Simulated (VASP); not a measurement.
**Ga16NO23 (a cell with a defect): single point with PBE**

System: Ga16NO23 (a cell with a defect).

```
CELL_PARAMETERS angstrom
2.52898 1.46010 4.54131
-5.05795 2.92021 9.08262
0.00000 -5.84042 9.08262
ATOMIC_POSITIONS crystal
Ga 0.84077 0.43328 0.42440
Ga 0.62728 0.32996 0.32405
Ga 0.14264 0.07407 0.07066
Ga 0.35204 0.17905 0.17789
Ga 0.85850 0.42858 0.92412
Ga 0.64523 0.32124 0.82206
Ga 0.14103 0.07240 0.57098
Ga 0.35448 0.17591 0.67746
Ga 0.85533 0.93001 0.42639
Ga 0.64553 0.82227 0.32109
Ga 0.15278 0.57178 0.07169
Ga 0.36399 0.67668 0.18368
Ga 0.85747 0.92601 0.92777
Ga 0.64543 0.82072 0.82202
Ga 0.14606 0.56890 0.56381
Ga 0.35382 0.67596 0.67585
O 0.74950 0.22211 0.02529
O 0.44648 0.02690 0.37371
O 0.06685 0.37436 0.21756
O 0.23604 0.27478 0.47508
O 0.93937 0.12948 0.27631
O 0.55959 0.47309 0.11794
O 0.74852 0.21506 0.53116
O 0.44621 0.02605 0.87495
O 0.05271 0.37213 0.72591
O 0.25071 0.27552 0.97170
O 0.94611 0.12280 0.77860
O 0.55583 0.47281 0.62811
O 0.75687 0.72476 0.02247
O 0.05066 0.87911 0.22169
O 0.24880 0.77972 0.47152
O 0.95202 0.62811 0.27274
O 0.55131 0.97374 0.12455
O 0.74520 0.72590 0.52516
O 0.44546 0.52769 0.87310
O 0.05442 0.87387 0.72218
O 0.25190 0.77787 0.97272
O 0.94591 0.62586 0.77276
O 0.55108 0.97176 0.62520
N 0.45686 0.52087 0.37442
```

```json
{
  "Program": "VASP 6.6.1",
  "Task": "single point",
  "Functional": "PBE",
  "Potentials or basis": "VASP PAW PBE potentials, release 64 (Ga_d, O, N)",
  "Cutoff": "520 eV",
  "k mesh": "1 × 1 × 1, shifted",
  "Occupations": "gaussian, width 0.01 eV",
  "Spin": "no spin polarisation",
  "Dipole correction": "no",
  "Charge": "-1",
  "Further INCAR settings": "LREAL = Auto; ALGO = Normal; EDIFF = 1e-06; NBANDS = 202; NELECT = 352.0"
}
```

```
Largest force : 0.055 eV/Å
```

Forces in eV/Å, atoms in the order of the input:
```
Ga  -0.017 -0.004 -0.018
Ga  -0.016  0.003  0.018
Ga  -0.001  0.000 -0.010
Ga  -0.002 -0.002  0.009
Ga  -0.001  0.000  0.012
Ga   0.001 -0.002 -0.012
Ga   0.003 -0.002 -0.017
Ga  -0.004  0.008  0.009
Ga   0.002 -0.005  0.010
Ga   0.007  0.004 -0.018
Ga  -0.006 -0.006 -0.013
Ga   0.029 -0.041  0.023
Ga   0.000  0.000  0.011
Ga   0.000  0.002 -0.013
Ga   0.025  0.036 -0.023
Ga  -0.002  0.003  0.013
O    0.004 -0.001  0.000
O    0.002 -0.002  0.002
O    0.006  0.000 -0.006
O   -0.004  0.002  0.000
O   -0.009  0.001  0.000
O   -0.002  0.005  0.003
O    0.007  0.005  0.001
O    0.002 -0.001  0.002
O    0.000 -0.004  0.003
O    0.002  0.001  0.001
O    0.000  0.000  0.004
O   -0.004 -0.001 -0.005
O   -0.001  0.001 -0.004
O   -0.002  0.002 -0.002
O   -0.003 -0.005 -0.001
O    0.000  0.002  0.005
O   -0.003  0.001  0.003
O   -0.003 -0.006  0.009
O   -0.001  0.001  0.001
O    0.000 -0.001  0.003
O    0.003 -0.008  0.008
O    0.006  0.006 -0.008
O    0.000 -0.001 -0.003
N   -0.015  0.009  0.002
```

Levels at points of the mesh, in eV from the Fermi level:
| k point | band 173 | band 174 | band 175 | band 176 | band 177 | band 178 | band 179 | band 180 |
| --- | --- | --- | --- | --- | --- | --- | --- | --- |
| (0.25, 0.25, 0.25) | -1.00 | -0.73 | -0.48 | -0.12 | 2.78 | 5.17 | 5.24 | 5.31 |

Wall time 7.5 min on 1 thread of Intel(R) Xeon(R) 6975P-C (Granite Rapids) (shared host), peak memory 0.56 GiB.

Caveat: the k points lie up to 1.17 Å⁻¹ apart, too coarse for converged energies, forces and pressures; the cell carries a net charge on a neutralising background, which shifts energy and pressure; the cell is charged against a uniform background, so pressure and absolute levels hang on convention.
